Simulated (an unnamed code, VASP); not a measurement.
# NaCl in VASP and in the unnamed code

The input INCAR:

```
ALGO     = Normal         # electronic algorithm
EDIFF    = 1E-7           # SCF threshold, eV
EDIFFG   = -0.01          # ionic threshold
ENCUT    = 500            # plane-wave cutoff, eV
GGA      = PE             # functional
GGA_COMPAT= F            
IBRION   = 2              # ionic algorithm
ISIF     = 3              # what is computed and relaxed
ISMEAR   = 0              # smearing method
LASPH    = T              # aspherical terms in the spheres
LCHARG   = F              # write CHGCAR
LREAL    = F              # projectors in reciprocal space
LWAVE    = F              # write WAVECAR
NELM     = 120            # most SCF steps
NELMIN   = 4            
NSW      = 80             # ionic steps
PREC     = Accurate       # precision mode
SIGMA    = 0.02           # smearing width, eV
```

File KPOINTS:

```
k-points
0
Gamma
  8 8 8
```

Contents of POSCAR:

```
NaCl
1.0
    0.0000000000      2.8510411857      2.8510411857
    2.8510411857      0.0000000000      2.8510411857
    2.8510411857      2.8510411857      0.0000000000
Na Cl
1 1
Direct
    0.0000000000      0.0000000000      0.0000000000
    0.5000000000      0.5000000000      0.5000000000
```

Input for the unnamed code:

```yaml
crystal:
  lattice:
    - [0.0, 2.8510411857, 2.8510411857]
    - [2.8510411857, 0.0, 2.8510411857]
    - [2.8510411857, 2.8510411857, 0.0]
  atoms:
    - { symbol: Na, position: [0.0, 0.0, 0.0] }
    - { symbol: Cl, position: [0.5, 0.5, 0.5] }
basis:
  ecutwfc: 420
kpoints:
  mp_grid: { grid: [8, 8, 8] }
hamiltonian:
  xc: pbe
scf:
  occupations: { method: gaussian, width: 0.02 }
output:
  forces: true
  stress: true
  eigenvalues: true
relax:
  adjacent_minimum: "off"
  f_tol: 0.01
  max_steps: 60
  cell: { stress_tol: 0.1 }
```

Alike in both runs: task relaxation of cell and atoms; functional PBE; k mesh 8 × 8 × 8; occupations gaussian, width 0.02 eV; no spin polarisation.

|  | VASP | unnamed code |
| --- | --- | --- |
| version | VASP 6.6.1 | unnamed code |
| potentials or method | VASP PAW PBE potentials, release 64 (Na_pv, Cl), cutoff 500 eV | scalar-relativistic, plane waves, PAW |
| valence electrons in the cell | 14 | 16 |

```tsv
	VASP	unnamed code	unnamed code less VASP
gap on the k mesh at the Fermi level, each at its own relaxed structure (eV)	4.99	4.98	-0.010
relaxed volume (Å³/atom)	23.11	23.17	+0.064
relaxed cell length with the largest relative difference (Å)	4.028	4.032	+0.0037
```

VASP's potentials hold 14 valence electrons a cell and the unnamed code's 16, so a difference there can come from the potentials and not from the codes.

Run times:

- unnamed code: 2.6 s of wall time on 1 thread (processor not recorded), started by `dft run input.yaml --threads 1 --pin off --max-ram 1331MiB --backend cpu --events-out ev --progress --plain --runs-dir out`.

Each time is that of a single run on a shared host, so it is rough. The unnamed code's time covers its whole relaxation, of 2 steps. The unnamed code was a development build.
